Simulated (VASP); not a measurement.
# Ru (P6_3/mmc) in VASP: notebook

Runs on Ru. Level: revPBE. Tasks: single point.

Everything below comes from runs of VASP 6.6.1. Logs are shortened: lines on timing, memory, paths and dates and some standing lists are left out, and cuts for length are marked.

## (1) The cell of the first run

Symmetry: P6_3/mmc, No. 194, hexagonal system. The conventional cell has a = 2.696 Å, b = 2.696 Å, c = 4.242 Å, α = 90.00°, β = 90.00°, γ = 120.00°. Within 3.5 Å of Ru (site symmetry -6m2) lie 12 Ru at 2.63 to 2.70 Å.

## (2) Single point, revPBE, collinear spin, ferromagnetic start (13.35 Å³/atom)

INCAR

```
SYSTEM = Ru
  ALGO = Normal
  EDIFF = 1E-6
  ENCUT = 520
  GGA = RE
  ISIF = 2
  ISMEAR = -1
  ISPIN = 2
  LASPH = .TRUE.
  LCHARG = .TRUE.
  LELF = .TRUE.
  LMAXMIX = 4
  LORBIT = 11
  LREAL = .FALSE.
  LVHAR = .TRUE.
  LWAVE = .FALSE.
  MAGMOM = 1 1
  NBANDS = 25
  NELM = 150
  PREC = Accurate
  SIGMA = 0.05
```

KPOINTS

```
k-points
0
G
  22 22 12
  0 0 0
```

POSCAR

```
Ru
1.0
    2.6962758510      0.0000000000      0.0000000000
   -1.3481379255      2.3350433826      0.0000000000
    0.0000000000      0.0000000000      4.2417999376
Ru
2
Direct
    0.3333333333      0.6666666667      0.2500000000
    0.6666666667      0.3333333333      0.7500000000
```

Potentials or basis: VASP PAW PBE potentials, release 64 (Ru_pv).

Launch:

```console
$ cat potpaw_PBE.64/Ru_pv/POTCAR > POTCAR
$ mpirun -np 1 vasp_std > vasp.out
```

OUTCAR:

```text
SYSTEM = Ru
   EDIFF = 1E-6
   ENCUT = 520
   GGA = RE
   ISIF = 2
   ISMEAR = -1
   ISPIN = 2
   LASPH = .TRUE.
   LORBIT = 11
   LREAL = .FALSE.
   NELM = 150
   PREC = Accurate

 ion  position               nearest neighbor table
   1  0.333  0.667  0.250-   2 2.63   2 2.63   2 2.63   2 2.63   2 2.63   2 2.63
   2  0.667  0.333  0.750-   1 2.63   1 2.63   1 2.63   1 2.63   1 2.63   1 2.63

  LATTYP: Found a hexagonal cell.
 ALAT       =     2.6962758510
 C/A-ratio  =     1.5732069610

  Lattice vectors:

 A1 = (   2.6962758510,   0.0000000000,   0.0000000000)
 A2 = (  -1.3481379255,   2.3350433826,   0.0000000000)
 A3 = (   0.0000000000,   0.0000000000,   4.2417999376)

Analysis of symmetry for initial positions (statically):
=====================================================================
 Subroutine PRICEL returns:
 Original cell was already a primitive cell.

 Routine SETGRP: Setting up the symmetry group for a
 hexagonal supercell.

 Subroutine GETGRP returns: Found 24 space group operations
 (whereof 12 operations were pure point group operations)
 out of a pool of 24 trial point group operations.

The static configuration has the point symmetry D_3d.
 The point group associated with its full space group is D_6h.

Analysis of symmetry for dynamics (positions and initial velocities):
=====================================================================
 Subroutine PRICEL returns:
 Original cell was already a primitive cell.

 Routine SETGRP: Setting up the symmetry group for a
 hexagonal supercell.

 Subroutine GETGRP returns: Found 24 space group operations
 (whereof 12 operations were pure point group operations)
 out of a pool of 24 trial point group operations.

The dynamic configuration has the point symmetry D_3d.
 The point group associated with its full space group is D_6h.

Analysis of structural, dynamic, and magnetic symmetry:
=====================================================================
 Subroutine PRICEL returns:
 Original cell was already a primitive cell.

 Routine SETGRP: Setting up the symmetry group for a
 hexagonal supercell.

 Subroutine GETGRP returns: Found 24 space group operations
 (whereof 12 operations were pure point group operations)
 out of a pool of 24 trial point group operations.

The overall configuration has the point symmetry D_3d.
 The point group associated with its full space group is D_6h.

 Subroutine INISYM returns: Found 24 space group operations
 (whereof 12 operations are pure point group operations),
 and found     1 'primitive' translations

----------------------------------------------------------------------------------------

                                     Primitive cell

  volume of cell :      26.7060

  direct lattice vectors                    reciprocal lattice vectors
     2.696275851  0.000000000  0.000000000     0.370881933  0.214128784  0.000000000
    -1.348137925  2.335043383  0.000000000     0.000000000  0.428257568  0.000000000
     0.000000000  0.000000000  4.241799938     0.000000000  0.000000000  0.235748978

  length of vectors
     2.696275851  2.696275851  4.241799938     0.428257568  0.428257568  0.235748978

  position of ions in fractional coordinates (direct lattice)
     0.333333333  0.666666667  0.250000000
     0.666666667  0.333333333  0.750000000

  ion indices of the primitive-cell ions
   primitive index   ion index
                 1           1
                 2           2

----------------------------------------------------------------------------------------

 KPOINTS: k-points

Automatic generation of k-mesh.
 Grid dimensions read from file:
 generate k-points for:   22   22   12

 Generating k-lattice:

  Cartesian coordinates                     Fractional coordinates (reciprocal lattice)
     0.016858270  0.009733127  0.000000000     0.045454545  0.000000000  0.000000000
     0.000000000  0.019466253  0.000000000     0.000000000  0.045454545  0.000000000
     0.000000000  0.000000000  0.019645748     0.000000000  0.000000000  0.083333333

  Length of vectors
     0.019466253  0.019466253  0.019645748

  Shift w.r.t. Gamma in fractional coordinates (k-lattice)
     0.000000000  0.000000000  0.000000000

 Subroutine IBZKPT returns following result:
 ===========================================

 Found    364 irreducible k-points:

 Following reciprocal coordinates:
            Coordinates               Weight
  0.000000  0.000000  0.000000      1.000000
  0.045455 -0.000000  0.000000      6.000000
  0.090909 -0.000000  0.000000      6.000000
  0.136364 -0.000000  0.000000      6.000000
  0.181818 -0.000000  0.000000      6.000000
  0.227273  0.000000  0.000000      6.000000
[... 16 lines left out ...]
  0.090909  0.090909  0.000000      6.000000
  0.136364  0.090909  0.000000     12.000000
 [... further k-points ...]
   k-points           NKPTS =    364   k-points in BZ     NKDIM =    364   number of bands    NBANDS=     25
   number of dos      NEDOS =    301   number of ions     NIONS =      2
   total plane-waves  NPLWV =  12800
   dimension x,y,z NGX =    20 NGY =   20 NGZ =   32
   dimension x,y,z NGXF=    40 NGYF=   40 NGZF=   64
   ions per type =               2
   NGX,Y,Z   is equivalent  to a cutoff of  12.33, 12.33, 12.54 a.u.
   NGXF,Y,Z  is equivalent  to a cutoff of  24.66, 24.66, 25.08 a.u.
 SYSTEM =  Ru
   PREC   = accura    normal or accurate (medium, high low for compatibility)
   ISTART =      0    job   : 0-new  1-cont  2-samecut
   ICHARG =      2    charge: 1-file 2-atom 10-const
   ISPIN  =      2    spin polarized calculation?
   LNONCOLLINEAR =      F non collinear calculations
   LSORBIT =      F    spin-orbit coupling
   LASPH  =      T    aspherical Exc in radial PAW
   ENCUT  =  520.0 eV  38.22 Ry    6.18 a.u.   5.01  5.01  7.89*2*pi/ulx,y,z
   NELM   =    150;   NELMIN=  2; NELMDL= -5     # of ELM steps
   EDIFF  = 0.1E-05   stopping-criterion for ELM
   LREAL  =      F    real-space projection
   EDIFFG = 0.1E-04   stopping-criterion for IOM
   NSW    =      0    number of steps for IOM
   IBRION =     -1    ionic relax: 0-MD 1-quasi-New 2-CG
   NFREE  =      0    steps in history (QN), initial steepest desc. (CG)
   ISIF   =      2    stress and relaxation
   ISYM   =      2    0-nonsym 1-usesym 2-fastsym
   POTIM  = 0.5000    time-step for ionic-motion
   TEBEG  =    0.0;   TEEND  =   0.0 temperature during run
   PSTRESS=    0.0 pullay stress
   NELECT =      28.0000    total number of electrons
   NUPDOWN=      -1.0000    fix difference up-down
   EMIN   =  10.00;   EMAX   =-10.00  energy-range for DOS
   EFERMI =   0.00;   METHOD = LEGACY
   ISMEAR =    -1;   SIGMA  =   0.05  broadening in eV -4-tet -1-fermi 0-gaus
   EFERMI_NEDOS =   21; number of points for ismear=-14 and -15
   IALGO  =     38    algorithm
   IMIX   =      4    mixing-type and parameters
     AMIX     =   0.40;   BMIX     =  1.00
     AMIX_MAG =   1.60;   BMIX_MAG =  1.00
  volume/ion in A,a.u.               =      13.35        90.11
  Fermi-wavevector in a.u.,A,eV,Ry     =   1.663123  3.142847 37.633415  2.765978
  Thomas-Fermi vector in A             =   2.749895
   LORBIT       =     11    0 simple, 1 ext, 2 COOP (PROOUT), +10 PAW based schemes
   GGA     = RE    functional components
   LHFCALC =     F    Hartree Fock is set to
   AEXX    =    0.0000 exact exchange contribution
   IVDW    =     0    specifies the selected vdW correction
   LEPSILON=     F    determine dielectric tensor
   LRPA    =     F    only Hartree local field effects (RPA)
 spin polarized calculation
  energy-cutoff  :      520.00
  volume of cell :       26.71
 maximum number of plane-waves:       737
 NGX is ok and might be reduce to    20

 number of electron      27.9999997 magnetization       0.0010102

 number of electron      27.9999997 magnetization      -0.0000557

 Free energy of the ion-electron system (eV)
  ---------------------------------------------------
  ext. energy  EPLUGINS =         0.00000000
  ---------------------------------------------------
  free energy    TOTEN  =       -17.41335986 eV

  energy without entropy =      -17.40199924  energy(sigma->0) =      -17.40767955

 E-fermi :  13.2066     XC(G=0): -14.1716

 val. band max:       13.2048538105   @ k =   0.1818   0.1364   0.1667
 cond. band min:      13.2110498056   @ k =   0.2727  -0.0000   0.3333
 fundamental gap:      0.0061959951
 Fermi energy:        13.2066373783

 spin component 1

 k-point     1 :       0.0000    0.0000    0.0000
  band No.  band energies     occupation
      1     -30.5305      1.00000
      2     -29.5444      1.00000
      3     -29.5444      1.00000
      4     -29.3598      1.00000
      5     -29.3598      1.00000
      6     -29.3093      1.00000
[... 17 lines left out ...]
     24      31.4507      0.00000
     25      36.3413      0.00000
[... 621 lines left out ...]
      3     -29.7014      1.00000
      4     -29.5670      1.00000
      5     -29.4142      1.00000
      6     -29.3771      1.00000
[... 17 lines left out ...]
     24      31.4898      0.00000
     25      32.1955      0.00000

 [... further k-points ...]

 spin component 2

 k-point     1 :       0.0000    0.0000    0.0000
  band No.  band energies     occupation
      1     -30.5305      1.00000
      2     -29.5443      1.00000
      3     -29.5443      1.00000
      4     -29.3598      1.00000
      5     -29.3598      1.00000
      6     -29.3092      1.00000
[... 17 lines left out ...]
     24      31.4507      0.00000
     25      36.3403      0.00000
[... 621 lines left out ...]
      3     -29.7013      1.00000
      4     -29.5669      1.00000
      5     -29.4141      1.00000
      6     -29.3770      1.00000
[... 17 lines left out ...]
     24      31.4897      0.00000
     25      32.1955      0.00000

 [... further k-points ...]
[... 5 lines left out ...]
  --------------------------------------------------------------------------------------
  -------------------------------------------------------------------------------------
  Total        2.1192657      2.1192657      2.4782908     -0.0000000     -0.0000000      0.0000000
  in kB      127.1412677    127.1412677    148.6802886     -0.0000000     -0.0000000      0.0000000
  external PRESSURE =     134.3209413 kB  Pullay stress =       0.0000000 kB

 VOLUME and BASIS-vectors are now :
 -----------------------------------------------------------------------------
  energy-cutoff  :      520.00
  volume of cell :       26.71
      direct lattice vectors                 reciprocal lattice vectors
     2.696275851  0.000000000  0.000000000     0.370881933  0.214128784  0.000000000
    -1.348137925  2.335043383  0.000000000     0.000000000  0.428257568  0.000000000
     0.000000000  0.000000000  4.241799938     0.000000000  0.000000000  0.235748978

 POSITION                                       TOTAL-FORCE (eV/Angst)
 -----------------------------------------------------------------------------------
     -0.00000      1.55670      1.06045         0.000000     -0.000000      0.000000
      1.34814      0.77835      3.18135        -0.000000      0.000000      0.000000
 -----------------------------------------------------------------------------------
    total drift:                               -0.000000      0.000000     -0.000000

  FREE ENERGIE OF THE ION-ELECTRON SYSTEM (eV)
  ---------------------------------------------------
  free  energy   TOTEN  =       -17.4133598561 eV

  energy  without entropy=      -17.4019992378  energy(sigma->0) =      -17.40767955

 total charge

# of ion       s       p       d       tot
------------------------------------------
    1        0.414   6.323   5.971  12.708
    2        0.414   6.323   5.971  12.708
--------------------------------------------------
tot          0.828  12.647  11.941  25.416

 magnetization (x)

# of ion       s       p       d       tot
------------------------------------------
    1       -0.000  -0.000   0.000   0.000
    2       -0.000  -0.000   0.000   0.000
--------------------------------------------------
tot         -0.000  -0.000   0.000   0.000
```

Run time: 7.5 min. Hardware: 1 thread of AMD EPYC 7R13, shared host; peak memory 0.4 GiB.

Results:

```
Free energy                                           : -17.4134 eV
Pressure                                              : 13.4 GPa
Band gap on the k mesh                                : zero (filled and empty bands overlap)
Net moment                                            : 0.00 μB per cell
Valence electrons inside the program's atomic spheres : Ru 12.71
```

Caveat: the cell stands under pressure; an empty level that is flat over the whole mesh can mark a ghost state of the potentials, or a narrow d or f band; the PAW data sets were made with another functional, which shifts forces and pressure a little.

## (3) Single point, revPBE, collinear spin, ferromagnetic start

This run uses another cell than the first one, of 13.91 Å³/atom.

INCAR

```
PREC = Accurate ; ENCUT = 500
EDIFF = 1E-6 ; ISMEAR = -1
SIGMA = 0.1 ; LREAL = F
LASPH = T ; NELM = 200
ALGO = Normal ; ISIF = 2
LWAVE = F ; LCHARG = F
ISPIN = 2 ; MAGMOM = 1 1
LORBIT = 11 ; LMAXMIX = 4
GGA = RE ; NBANDS = 25
GGA_COMPAT = F
```

KPOINTS

```
Automatic mesh
0
Gamma
  7 7 4
```

POSCAR

```
Ru
1.0
    2.7332157270      0.0000000000      0.0000000000
   -1.3666078635      2.3670342536      0.0000000000
    0.0000000000      0.0000000000      4.2999140076
Ru
2
Direct
    0.3333333333      0.6666666667      0.2500000000
    0.6666666667      0.3333333333      0.7500000000
```

Potentials or basis: VASP PAW PBE potentials, release 64 (Ru_pv).

Launch:

```console
$ cat potpaw_PBE.64/Ru_pv/POTCAR > POTCAR
$ mpirun -np 1 vasp_std > vasp.out
```

OUTCAR:

```text
PREC = Accurate
   ENCUT = 500
   EDIFF = 1E-6
   ISMEAR = -1
   LREAL = F
   LASPH = T
   NELM = 200
   ISIF = 2
   ISPIN = 2
   LORBIT = 11
   GGA = RE

 ion  position               nearest neighbor table
   1  0.333  0.667  0.250-   2 2.67   2 2.67   2 2.67   2 2.67   2 2.67   2 2.67
   2  0.667  0.333  0.750-   1 2.67   1 2.67   1 2.67   1 2.67   1 2.67   1 2.67

  LATTYP: Found a hexagonal cell.
 ALAT       =     2.7332157270
 C/A-ratio  =     1.5732069610

  Lattice vectors:

 A1 = (   2.7332157270,   0.0000000000,   0.0000000000)
[... 1559 lines left out ...]
  external PRESSURE =       6.9381307 kB  Pullay stress =       0.0000000 kB

 VOLUME and BASIS-vectors are now :
 -----------------------------------------------------------------------------
  energy-cutoff  :      500.00
  volume of cell :       27.82
      direct lattice vectors                 reciprocal lattice vectors
     2.733215727  0.000000000  0.000000000     0.365869401  0.211234797  0.000000000
    -1.366607864  2.367034254  0.000000000     0.000000000  0.422469594  0.000000000
     0.000000000  0.000000000  4.299914008     0.000000000  0.000000000  0.232562790

 POSITION                                       TOTAL-FORCE (eV/Angst)
 -----------------------------------------------------------------------------------
     -0.00000      1.57802      1.07498         0.000000      0.000000      0.000000
      1.36661      0.78901      3.22494        -0.000000     -0.000000      0.000000
 -----------------------------------------------------------------------------------
    total drift:                               -0.000000      0.000000     -0.000000

  FREE ENERGIE OF THE ION-ELECTRON SYSTEM (eV)
  ---------------------------------------------------
  free  energy   TOTEN  =       -17.4380700590 eV

  energy  without entropy=      -17.3528956546  energy(sigma->0) =      -17.39548286

 total charge

# of ion       s       p       d       tot
------------------------------------------
    1        0.398   6.292   5.937  12.627
    2        0.398   6.292   5.937  12.627
--------------------------------------------------
tot          0.795  12.584  11.874  25.253

 magnetization (x)

# of ion       s       p       d       tot
------------------------------------------
    1       -0.000   0.000   0.000   0.000
    2       -0.000   0.000   0.000   0.000
--------------------------------------------------
tot         -0.000   0.000   0.000   0.000
```

It used 28 s of CPU time on 1 thread of Intel(R) Xeon(R) Processor (Emerald Rapids), on a shared host.

Results:

| Property | Result |
| --- | --- |
| Free energy | -17.4381 eV |
| Pressure | 0.7 GPa |
| Band gap on the k mesh | zero (filled and empty bands overlap) |
| Net moment | 0.00 μB per cell |
| Valence electrons inside the program's atomic spheres | Ru 12.63 |

Stress tensor (GPa, compression positive):
```
 1.62  0.00  0.00
 0.00  1.62  0.00
 0.00  0.00 -1.17
```

Caveat: the k points lie up to 0.38 Å⁻¹ apart, too coarse for converged energies and pressures of a metal; an empty level that is flat over the whole mesh can mark a ghost state of the potentials, or a narrow d or f band; the PAW data sets were made with another functional, which shifts forces and pressure a little.
